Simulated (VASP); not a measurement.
# Al (Pm-3m) in VASP: notebook

Al is run at these levels: LDA, r2SCAN; tasks: electric field gradients.

Everything below comes from runs of VASP 6.6.1. Logs are shortened: lines on timing, memory, paths and dates and some standing lists are left out, and cuts for length are marked.

## 1. The cell of the first run

Symmetry: Pm-3m, No. 221, cubic system. Conventional cell: a = 2.722 Å, b = 2.722 Å, c = 2.722 Å, α = 90.00°, β = 90.00°, γ = 90.00°. Al (site symmetry m-3m) has 6 Al at 2.72 Å within 3.6 Å.

## 2. Electric field gradients, LDA

File INCAR:

```
  ALGO = Normal
  EDIFF = 1E-8
  ENCUT = 520
  GGA = CA
  ISIF = 2
  ISMEAR = -1
  LASPH = T
  LCHARG = F
  LEFG = T
  LREAL = F
  LWAVE = F
  NBANDS = 8
  NELM = 60
  PREC = Accurate
  SIGMA = 0.05
```

File KPOINTS:

```
k-points
0
Gamma
  15 15 15
```

File POSCAR:

```
Al
1.0
    2.7215709975      0.0000000000      0.0000000000
    0.0000000000      2.7215709975      0.0000000000
    0.0000000000      0.0000000000      2.7215709975
Al
1
Direct
    0.0000000000      0.0000000000      0.0000000000
```

Potentials or basis: VASP PAW LDA potentials, release 64 (Al).

Launch:

```
> cat potpaw_LDA.64/Al/POTCAR > POTCAR
> mpirun -np 1 vasp_std > vasp.out
```

OUTCAR:

```text
EDIFF = 1E-8
   ENCUT = 520
   GGA = CA
   ISIF = 2
   ISMEAR = -1
   LASPH = T
   LREAL = F
   NELM = 60
   PREC = Accurate

 ion  position               nearest neighbor table
   1  0.000  0.000  0.000-

  LATTYP: Found a simple cubic cell.
 ALAT       =     2.7215709975

  Lattice vectors:

 A1 = (   2.7215709975,   0.0000000000,   0.0000000000)
 A2 = (   0.0000000000,   2.7215709975,   0.0000000000)
 A3 = (   0.0000000000,   0.0000000000,   2.7215709975)

Analysis of symmetry for initial positions (statically):
=====================================================================
 Subroutine PRICEL returns:
 Original cell was already a primitive cell.

 Routine SETGRP: Setting up the symmetry group for a
 simple cubic supercell.

 Subroutine GETGRP returns: Found 48 space group operations
 (whereof 48 operations were pure point group operations)
 out of a pool of 48 trial point group operations.

The static configuration has the point symmetry O_h .

Analysis of symmetry for dynamics (positions and initial velocities):
=====================================================================
 Subroutine PRICEL returns:
 Original cell was already a primitive cell.

 Routine SETGRP: Setting up the symmetry group for a
 simple cubic supercell.

 Subroutine GETGRP returns: Found 48 space group operations
 (whereof 48 operations were pure point group operations)
 out of a pool of 48 trial point group operations.

The dynamic configuration has the point symmetry O_h .

 Subroutine INISYM returns: Found 48 space group operations
 (whereof 48 operations are pure point group operations),
 and found     1 'primitive' translations

----------------------------------------------------------------------------------------

                                     Primitive cell

  volume of cell :      20.1585

  direct lattice vectors                    reciprocal lattice vectors
     2.721570998  0.000000000  0.000000000     0.367434839  0.000000000  0.000000000
     0.000000000  2.721570998  0.000000000     0.000000000  0.367434839  0.000000000
     0.000000000  0.000000000  2.721570998     0.000000000  0.000000000  0.367434839

  length of vectors
     2.721570998  2.721570998  2.721570998     0.367434839  0.367434839  0.367434839

  position of ions in fractional coordinates (direct lattice)
     0.000000000  0.000000000  0.000000000

  ion indices of the primitive-cell ions
   primitive index   ion index
                 1           1

----------------------------------------------------------------------------------------

 KPOINTS: k-points

Automatic generation of k-mesh.
 Grid dimensions read from file:
 generate k-points for:   15   15   15

 Generating k-lattice:

  Cartesian coordinates                     Fractional coordinates (reciprocal lattice)
     0.024495656  0.000000000  0.000000000     0.066666667  0.000000000  0.000000000
     0.000000000  0.024495656  0.000000000     0.000000000  0.066666667  0.000000000
     0.000000000  0.000000000  0.024495656     0.000000000  0.000000000  0.066666667

  Length of vectors
     0.024495656  0.024495656  0.024495656

  Shift w.r.t. Gamma in fractional coordinates (k-lattice)
     0.000000000  0.000000000  0.000000000

 Subroutine IBZKPT returns following result:
 ===========================================

 Found    120 irreducible k-points:

 Following reciprocal coordinates:
            Coordinates               Weight
  0.000000  0.000000  0.000000      1.000000
  0.066667  0.000000  0.000000      6.000000
  0.133333  0.000000  0.000000      6.000000
  0.200000  0.000000  0.000000      6.000000
  0.266667  0.000000  0.000000      6.000000
  0.333333  0.000000  0.000000      6.000000
[... 16 lines left out ...]
  0.266667  0.200000  0.000000     24.000000
  0.333333  0.200000  0.000000     24.000000
 [... further k-points ...]
   k-points           NKPTS =    120   k-points in BZ     NKDIM =    120   number of bands    NBANDS=      8
   number of dos      NEDOS =    301   number of ions     NIONS =      1
   total plane-waves  NPLWV =   8000
   dimension x,y,z NGX =    20 NGY =   20 NGZ =   20
   dimension x,y,z NGXF=    40 NGYF=   40 NGZF=   40
   ions per type =               1
   NGX,Y,Z   is equivalent  to a cutoff of  12.22, 12.22, 12.22 a.u.
   NGXF,Y,Z  is equivalent  to a cutoff of  24.43, 24.43, 24.43 a.u.
 SYSTEM =  unknown system
   PREC   = accura    normal or accurate (medium, high low for compatibility)
   ISTART =      0    job   : 0-new  1-cont  2-samecut
   ICHARG =      2    charge: 1-file 2-atom 10-const
   ISPIN  =      1    spin polarized calculation?
   LNONCOLLINEAR =      F non collinear calculations
   LSORBIT =      F    spin-orbit coupling
   LASPH  =      T    aspherical Exc in radial PAW
   ENCUT  =  520.0 eV  38.22 Ry    6.18 a.u.   5.06  5.06  5.06*2*pi/ulx,y,z
   NELM   =     60;   NELMIN=  2; NELMDL= -5     # of ELM steps
   EDIFF  = 0.1E-07   stopping-criterion for ELM
   LREAL  =      F    real-space projection
   EDIFFG = 0.1E-06   stopping-criterion for IOM
   NSW    =      0    number of steps for IOM
   IBRION =     -1    ionic relax: 0-MD 1-quasi-New 2-CG
   NFREE  =      0    steps in history (QN), initial steepest desc. (CG)
   ISIF   =      2    stress and relaxation
   ISYM   =      2    0-nonsym 1-usesym 2-fastsym
   POTIM  = 0.5000    time-step for ionic-motion
   TEBEG  =    0.0;   TEEND  =   0.0 temperature during run
   PSTRESS=    0.0 pullay stress
   NELECT =       3.0000    total number of electrons
   NUPDOWN=      -1.0000    fix difference up-down
   EMIN   =  10.00;   EMAX   =-10.00  energy-range for DOS
   EFERMI =   0.00;   METHOD = LEGACY
   ISMEAR =    -1;   SIGMA  =   0.05  broadening in eV -4-tet -1-fermi 0-gaus
   EFERMI_NEDOS =   21; number of points for ismear=-14 and -15
   IALGO  =     38    algorithm
   IMIX   =      4    mixing-type and parameters
     AMIX     =   0.40;   BMIX     =  1.00
     AMIX_MAG =   1.60;   BMIX_MAG =  1.00
  volume/ion in A,a.u.               =      20.16       136.04
  Fermi-wavevector in a.u.,A,eV,Ry     =   0.867552  1.639436 10.240380  0.752647
  Thomas-Fermi vector in A             =   1.986103
   LORBIT       =      0    0 simple, 1 ext, 2 COOP (PROOUT), +10 PAW based schemes
   GGA     = CA    functional components
   LHFCALC =     F    Hartree Fock is set to
   AEXX    =    0.0000 exact exchange contribution
   IVDW    =     0    specifies the selected vdW correction
   LEPSILON=     F    determine dielectric tensor
   LRPA    =     F    only Hartree local field effects (RPA)
 non-spin polarized calculation
  energy-cutoff  :      520.00
  volume of cell :       20.16
 maximum number of plane-waves:       554
   NGX = 11   NGY = 11   NGZ = 11

 number of electron       3.0000000 magnetization

 Free energy of the ion-electron system (eV)
  ---------------------------------------------------
  ext. energy  EPLUGINS =         0.00000000
  ---------------------------------------------------
  free energy    TOTEN  =        -3.80208342 eV

  energy without entropy =       -3.79936478  energy(sigma->0) =       -3.80072410

 E-fermi :   5.4342     XC(G=0):  -9.5546

 val. band max:        5.3657899328   @ k =   0.4000   0.4000   0.0667
 cond. band min:       5.5121989225   @ k =   0.4000   0.2667   0.2667
 fundamental gap:      0.1464089897
 Fermi energy:         5.4341637996

 k-point     1 :       0.0000    0.0000    0.0000
  band No.  band energies     occupation
      1      -4.0634      2.00000
      2      13.4669      0.00000
      3      13.4669      0.00000
      4      14.4979      0.00000
      5      14.4979      0.00000
      6      14.4979      0.00000
      7      20.7667      0.00000
      8      29.1582      0.00000

 k-point     2 :       0.0667    0.0000    0.0000
  band No.  band energies     occupation
      1      -3.9759      2.00000
      2      11.9379      0.00000
      3      13.5400      0.00000
      4      14.5710      0.00000
      5      14.5710      0.00000
      6      15.8565      0.00000
      7      21.1297      0.00000
      8      28.4573      0.00000

 k-point     3 :       0.1333    0.0000    0.0000
  band No.  band energies     occupation
      1      -3.7139      2.00000
      2       9.9772      0.00000
      3      13.7564      0.00000
      4      14.7901      0.00000
      5      14.7901      0.00000
      6      17.2677      0.00000
      7      22.2395      0.00000
      8      26.9665      0.00000

 k-point     4 :       0.2000    0.0000    0.0000
  band No.  band energies     occupation
      1      -3.2789      2.00000
      2       8.0570      0.00000
      3      14.1057      0.00000
      4      15.1543      0.00000
      5      15.1543      0.00000
      6      18.3355      0.00000
      7      23.9427      0.00000
      8      25.3015      0.00000

 k-point     5 :       0.2667    0.0000    0.0000
  band No.  band energies     occupation
      1      -2.6742      2.00000
      2       6.2352      0.00000
      3      14.5661      0.00000
      4      15.6607      0.00000
      5      15.6607      0.00000
      6      19.2386      0.00000
      7      23.6757      0.00000
      8      23.6757      0.00000

 k-point     6 :       0.3333    0.0000    0.0000
  band No.  band energies     occupation
      1      -1.9057      2.00000
      2       4.5413      2.00000
      3      15.0931      0.00000
      4      16.3020      0.00000
      5      16.3020      0.00000
      6      20.1134      0.00000
      7      22.1670      0.00000
      8      22.1670      0.00000

 k-point     7 :       0.4000    0.0000    0.0000
  band No.  band energies     occupation
      1      -0.9892      2.00000
      2       3.0028      2.00000
      3      15.5992      0.00000
      4      17.0521      0.00000
      5      17.0521      0.00000
      6      20.8292      0.00000
      7      20.8292      0.00000
      8      20.9700      0.00000
[... 133 lines left out ...]
 k-point    20 :       0.4000    0.1333    0.0000
  band No.  band energies     occupation
      1      -0.6445      2.00000
      2       3.3260      2.00000
      3      12.7517      0.00000
      4      16.7725      0.00000
      5      17.3317      0.00000
      6      19.2882      0.00000
      7      21.1039      0.00000
      8      22.6829      0.00000

 k-point    21 :       0.4667    0.1333    0.0000
  band No.  band energies     occupation
      1       0.3304      2.00000
      2       2.0421      2.00000
      3      13.3541      0.00000
      4      16.1096      0.00000
      5      18.0450      0.00000
      6      19.5441      0.00000
      7      20.0982      0.00000
      8      22.5168      0.00000

 k-point    22 :       0.2000    0.2000    0.0000
  band No.  band energies     occupation
      1      -2.4977      2.00000
      2       8.1715      0.00000
      3       9.5472      0.00000
      4      15.8054      0.00000
      5      16.8180      0.00000
      6      20.6675      0.00000
      7      22.4989      0.00000
      8      25.1769      0.00000

 k-point    23 :       0.2667    0.2000    0.0000
  band No.  band energies     occupation
      1      -1.8954      2.00000
      2       6.8426      0.00000
      3       9.6052      0.00000
      4      16.3070      0.00000
      5      16.8698      0.00000
      6      19.4885      0.00000
      7      23.7168      0.00000
      8      24.1732      0.00000

 k-point    24 :       0.3333    0.2000    0.0000
  band No.  band energies     occupation
      1      -1.1298      2.00000
      2       5.2344      1.96388
      3      10.2032      0.00000
      4      16.1484      0.00000
      5      16.9410      0.00000
      6      19.3232      0.00000
      7      22.7359      0.00000
      8      24.0833      0.00000

 [... further k-points ...]
[... 5 lines left out ...]
  --------------------------------------------------------------------------------------
  -------------------------------------------------------------------------------------
  Total       -0.3056291     -0.3056291     -0.3056291      0.0000000      0.0000000     -0.0000000
  in kB      -24.2910461    -24.2910461    -24.2910461      0.0000000      0.0000000     -0.0000000
  external PRESSURE =     -24.2910461 kB  Pullay stress =       0.0000000 kB

 VOLUME and BASIS-vectors are now :
 -----------------------------------------------------------------------------
  energy-cutoff  :      520.00
  volume of cell :       20.16
      direct lattice vectors                 reciprocal lattice vectors
     2.721570998  0.000000000  0.000000000     0.367434839  0.000000000  0.000000000
     0.000000000  2.721570998  0.000000000     0.000000000  0.367434839  0.000000000
     0.000000000  0.000000000  2.721570998     0.000000000  0.000000000  0.367434839

 POSITION                                       TOTAL-FORCE (eV/Angst)
 -----------------------------------------------------------------------------------
      0.00000      0.00000      0.00000         0.000000      0.000000      0.000000
 -----------------------------------------------------------------------------------
    total drift:                               -0.000000      0.000000     -0.000000

  FREE ENERGIE OF THE ION-ELECTRON SYSTEM (eV)
  ---------------------------------------------------
  free  energy   TOTEN  =        -3.8020834214 eV

  energy  without entropy=       -3.7993647801  energy(sigma->0) =       -3.80072410

 Electric field gradients (V/A^2)
---------------------------------------------------------------------
 ion       V_xx      V_yy      V_zz      V_xy      V_xz      V_yz
---------------------------------------------------------------------
   1       0.000    -0.000     0.000    -0.000    -0.000    -0.000
---------------------------------------------------------------------

 Electric field gradients after diagonalization (V/A^2)
 (convention: |V_zz| > |V_xx| > |V_yy|)
----------------------------------------------------------------------
 ion       V_xx      V_yy      V_zz     asymmetry (V_yy - V_xx)/ V_zz
----------------------------------------------------------------------
   1       0.000    -0.000     0.000      -0.206
----------------------------------------------------------------------

           NMR quadrupolar parameters

 Cq : quadrupolar parameter    Cq=e*Q*V_zz/h
 eta: asymmetry parameters     (V_yy - V_xx)/ V_zz
 Q  : nuclear electric quadrupole moment in mb (millibarn)
----------------------------------------------------------------------
 ion       Cq(MHz)       eta       Q (mb)
----------------------------------------------------------------------
   1       0.000      -0.206       1.000
----------------------------------------------------------------------
```

It took 10 s on 1 thread of AMD EPYC 7R43 (Zen 3), shared host; peak memory 0.08 GiB.

What came out:

```
Free energy : -3.8021 eV
Pressure    : -2.4 GPa
```

Levels at points of the mesh, in eV from the Fermi level:
| k point | band 1 | band 2 | band 3 | band 4 |
| --- | --- | --- | --- | --- |
| (0.00, 0.00, 0.00) | -9.50 | 8.03 | 8.03 | 9.06 |

Caveat: without QUAD_EFG the Cq values of the log hold for a quadrupole moment of 1 mb, not for the nuclei.

## 3. Electric field gradients, r2SCAN (functional r2scan, volume scaled by 0.96)

File POSCAR:

```
Al
1.0
    2.6847885020      0.0000000000      0.0000000000
    0.0000000000      2.6847885020      0.0000000000
    0.0000000000      0.0000000000      2.6847885020
Al
1
Direct
    0.0000000000      0.0000000000      0.0000000000
```

File INCAR.step1:

```
  PREC = Accurate
  ENCUT = 520
  ISMEAR = -1
  SIGMA = 0.05
  LREAL = F
  LASPH = T
  NELM = 80
  NBANDS = 8
  GGA = PE
  ALGO = Normal
  EDIFF = 1E-4
  LWAVE = T
  LCHARG = F
```

File INCAR.step2:

```
  PREC = Accurate
  ENCUT = 520
  EDIFF = 1E-8
  ISMEAR = -1
  SIGMA = 0.05
  LREAL = F
  LASPH = T
  NELM = 80
  ALGO = Normal
  ISIF = 2
  LWAVE = F
  LCHARG = F
  METAGGA = R2SCAN
  LMIXTAU = T
  LEFG = T
  NBANDS = 8
  ISTART = 1
```

File KPOINTS:

```
regular mesh
0
Gamma
  15 15 15
```

Potentials or basis: VASP PAW PBE potentials, release 64 (Al).

Launch:

```
> cat potpaw_PBE.64/Al/POTCAR > POTCAR
> cp INCAR.step1 INCAR
> mpirun -np 1 vasp_std > vasp.out
> cp INCAR.step2 INCAR
> mpirun -np 1 vasp_std > vasp.out
```

OUTCAR:

```text
PREC = Accurate
   ENCUT = 520
   EDIFF = 1E-8
   ISMEAR = -1
   LREAL = F
   LASPH = T
   NELM = 80
   ISIF = 2
   METAGGA = R2SCAN
   ISTART = 1

 ion  position               nearest neighbor table
   1  0.000  0.000  0.000-

  LATTYP: Found a simple cubic cell.
 ALAT       =     2.6847885020
[... 473 lines left out ...]
      0.00000      0.00000      0.00000         0.000000      0.000000      0.000000
 -----------------------------------------------------------------------------------
    total drift:                               -0.000000      0.000000     -0.000000

  FREE ENERGIE OF THE ION-ELECTRON SYSTEM (eV)
  ---------------------------------------------------
  free  energy   TOTEN  =        -6.2827358553 eV

  energy  without entropy=       -6.2802103828  energy(sigma->0) =       -6.28147312

 Electric field gradients (V/A^2)
---------------------------------------------------------------------
 ion       V_xx      V_yy      V_zz      V_xy      V_xz      V_yz
---------------------------------------------------------------------
   1      -0.000     0.000    -0.000     0.000     0.000     0.000
---------------------------------------------------------------------

 Electric field gradients after diagonalization (V/A^2)
 (convention: |V_zz| > |V_xx| > |V_yy|)
----------------------------------------------------------------------
 ion       V_xx      V_yy      V_zz     asymmetry (V_yy - V_xx)/ V_zz
----------------------------------------------------------------------
   1      -0.000     0.000    -0.000      -0.613
----------------------------------------------------------------------

           NMR quadrupolar parameters

 Cq : quadrupolar parameter    Cq=e*Q*V_zz/h
 eta: asymmetry parameters     (V_yy - V_xx)/ V_zz
 Q  : nuclear electric quadrupole moment in mb (millibarn)
----------------------------------------------------------------------
 ion       Cq(MHz)       eta       Q (mb)
----------------------------------------------------------------------
   1      -0.000      -0.613       1.000
----------------------------------------------------------------------
```

OSZICAR.step1:

```text
N       E                     dE             d eps       ncg     rms          rms(c)
DAV:   1    -0.197216357866E+01   -0.19722E+01   -0.85176E+02  1920   0.202E+02
DAV:   2    -0.337086412597E+01   -0.13987E+01   -0.13436E+01  2560   0.178E+01
DAV:   3    -0.338020685180E+01   -0.93427E-02   -0.93415E-02  2584   0.165E+00
DAV:   4    -0.338024081707E+01   -0.33965E-04   -0.33965E-04  2704   0.866E-02
DAV:   5    -0.338024104715E+01   -0.23008E-06   -0.23011E-06  2616   0.483E-03    0.106E+00
DAV:   6    -0.337603688324E+01    0.42042E-02   -0.19101E-03  2360   0.169E-01    0.619E-01
DAV:   7    -0.337317035340E+01    0.28665E-02   -0.49449E-03  2336   0.265E-01    0.993E-02
DAV:   8    -0.337318135092E+01   -0.10998E-04   -0.37609E-05  2272   0.402E-02
   1 F= -.33731814E+01 E0= -.33717996E+01  d E =-.276355E-02
```

It took 62 s on 1 thread of AMD EPYC 7R43 (Zen 3), shared host; peak memory 0.09 GiB.

Results:

```yaml
Free_energy: -6.2827 eV
Pressure: 1.5 GPa
```

Levels at points of the mesh, in eV from the Fermi level:
| k point | band 1 | band 2 | band 3 | band 4 |
| --- | --- | --- | --- | --- |
| (0.00, 0.00, 0.00) | -10.35 | 8.54 | 8.54 | 10.13 |

Caveat: without QUAD_EFG the Cq values of the log hold for a quadrupole moment of 1 mb, not for the nuclei; the PAW data sets were made with another functional, which shifts forces and pressure a little.
